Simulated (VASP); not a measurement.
Wanted: the native input for a VASP 6.6.1 run.

* Task: single point
* Functional: PBE
* Potentials or basis: VASP PAW PBE potentials, release 64 (Cu, O)
* Cutoff: 520 eV
* k mesh: 2 × 2 × 2
* Occupations: methfessel-paxton, width 0.1 eV
* Spin: no spin polarisation
* Dipole correction: no
* Further INCAR settings: LREAL = Auto; ALGO = Normal; EDIFF = 1e-06; NBANDS = 393

The structure of Cu64O (a cell with a defect) lies in POSCAR:

```
Cu64O
1.0
    0.0000000000      7.2607001300      7.2607001300
    7.2607001300      0.0000000000      7.2607001300
    7.2607001300      7.2607001300      0.0000000000
Cu O
64 1
Direct
    0.0007824314     -0.0006026967      0.0000723071
    0.0013442230      0.0008810445      0.2485585367
    0.0018586362      0.0004247524      0.4984998602
    0.0003202171      0.0000961340      0.7500121066
   -0.0013911193      0.2473427449      0.0008612806
    0.0026644125      0.2507360816      0.2464807068
    0.0018509923      0.2498022873      0.4985550202
   -0.0000454502      0.2482260619      0.7484378783
   -0.0016881981      0.5039232353      0.0011733717
    0.0012460920      0.4997492577      0.2487519754
    0.0003616042      0.4995893557      0.4965178888
   -0.0376600734      0.5224915548      0.7444657407
    0.0006999325      0.7502722744      0.0001239550
   -0.0012412715      0.7505059295      0.2507235483
    0.0004152492      0.7542644514      0.4963197674
   -0.0001762915      0.7539774267      0.7485374554
    0.2510206271     -0.0050181800      0.0047909292
    0.2515533581      0.0005815555      0.2487578977
    0.2526909895     -0.0001182393      0.4979158256
    0.2498681901     -0.0076065667      0.7514636195
    0.2556749303      0.2468595270      0.0010314432
    0.2515350403      0.2495333050      0.2487434363
    0.2512446413      0.2489328808      0.4966293795
    0.2742907660      0.2123651951      0.7442318101
    0.2508822107      0.4995195277      0.0047220653
    0.2501777332      0.4987676719      0.2524355045
    0.2518325323      0.5004354174      0.4977253481
    0.2726996659      0.5191626747      0.7447187466
    0.2497049138      0.7484170125      0.0036600465
    0.2501910928      0.7489719177      0.2524472113
    0.2511630376      0.7535089457      0.4967908653
    0.2498530400      0.7560973324      0.7514225767
    0.5018927837     -0.0009167160      0.0000327792
    0.5015910911     -0.0010669081      0.2509429487
    0.4996969900     -0.0002335863      0.5031027221
    0.5087081044     -0.0079583234      0.7513185922
    0.5019122033      0.2492602597      0.0000571570
    0.5020115739      0.2474183574      0.2506416003
    0.5060782616      0.2490552519      0.4960844596
    0.5066423257      0.2477050378      0.7483439479
    0.4995731727      0.4984818179      0.0036829782
    0.5002678027      0.4988560931      0.2524035516
    0.5057031601      0.4992835312      0.4964179673
    0.5080728351      0.4982991220      0.7512946964
    0.4995375701      0.7484254139      0.0037706419
    0.5019142004      0.7503162784      0.2507019251
    0.4997257751      0.7479862689      0.5029720185
    0.5002078222      0.7491386371      0.7515864727
    0.7506086056     -0.0009831008      0.0017908741
    0.7505995844     -0.0008283636      0.2508773902
    0.7518952583      0.0002677428      0.4975839706
    0.7522500451      0.0000280965      0.7499391109
    0.7508165745      0.2495426016     -0.0000858044
    0.7524900357      0.2497971914      0.2484774839
    0.7527558503      0.2497392080      0.4983452608
    0.7522177479      0.2483420976      0.7499497848
    0.7459237268      0.4997639945      0.0049958681
    0.7522660904      0.4997843782      0.2486807701
    0.7517469255      0.5007993630      0.4977270697
    0.7431714440      0.4984837461      0.7513880070
    0.7506645919      0.7502133957     -0.0000730646
    0.7505427717      0.7498618456      0.2508821419
    0.7510967128      0.7481387336      0.5031421123
    0.7430502436      0.7574618014      0.7513546769
    0.1529835250      0.4031943818      0.7887733135
```

These files were run (other wordings do the same):

INCAR

```
  PREC = Accurate
  ENCUT = 520
  EDIFF = 1E-6
  ISMEAR = 1
  SIGMA = 0.1
  LREAL = Auto
  LASPH = T
  NELM = 60
  ALGO = Normal
  ISIF = 2
  LWAVE = F
  LCHARG = T
  GGA = PE
  LELF = T
  LVHAR = T
  NBANDS = 393
  LUSENCCL = F
```

KPOINTS

```
regular mesh
0
Gamma
  2 2 2
```

Potentials or basis: VASP PAW PBE potentials, release 64 (Cu, O).

Command:

```console
$ cat potpaw_PBE.64/Cu/POTCAR potpaw_PBE.64/O/POTCAR > POTCAR
$ mpirun -np 1 vasp_std > vasp.out
```

It gave:

```json
{"Pressure": "3.6 GPa", "Largest force": "0.704 eV/Å", "Band gap on the k mesh": "zero (bands 355 and 356 overlap by 0.18 eV)"}
```

Caveat: the k points lie up to 0.37 Å⁻¹ apart.

Wall time 22 min on 1 × NVIDIA H100 80GB with 1 thread of AMD EPYC 7R13 Processor (Zen 3), with other jobs on the host, peak memory 2.8 GiB.
